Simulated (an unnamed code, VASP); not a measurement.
# Two plane-wave programs on Sn

```
CELL_PARAMETERS angstrom
0.00000 3.31051 3.24560
3.24560 0.00000 3.24560
3.24560 3.31051 0.00000
ATOMIC_POSITIONS crystal
Sn 0.50000 0.50000 0.50000
Sn 0.75000 0.75000 0.75000
```

Change from the starting cell: strain +0.0200 x Voigt [0, 1, 0, 0, 0, 0], atoms carried along.

Alike in both runs: task single point; functional PBE; k mesh 12 × 12 × 12; occupations gaussian, width 0.15 eV; no spin polarisation.

|  | VASP | unnamed code |
| --- | --- | --- |
| version | VASP 6.6.1 | unnamed code |
| potentials or method | VASP PAW PBE potentials, release 64 (Sn_d) | scalar-relativistic, plane waves, PAW |
| plane-wave cutoff (eV) | 520 | 420 |
| valence electrons in the cell | 28 | 28 |

The unnamed code gave:

- gap on the k mesh at the Fermi level (eV): none
- pressure (GPa): 2.3
- traceless stress, the component that is largest in VASP (GPa): -0.39

**Question.** Which values does VASP return?

**Answer.** gap on the k mesh at the Fermi level (eV): none; pressure (GPa): 2.2; traceless stress, the component that is largest in VASP (GPa): -0.39.

A gap of «none» marks a metal or a gap that the smearing closes.

Cost of the runs:

- unnamed code: 5.4 s of wall time on 1 thread of an Intel Xeon 6975P-C (Granite Rapids), started by `dft run input.yaml --threads 1 --pin off --max-ram 2560MiB --backend cpu --events-out ev --progress --plain --runs-dir out`.

Each time is that of a single run on a shared host, so it is rough. A time includes anything else that the run computed. The unnamed code was a development build. These times show the scale of the cost.
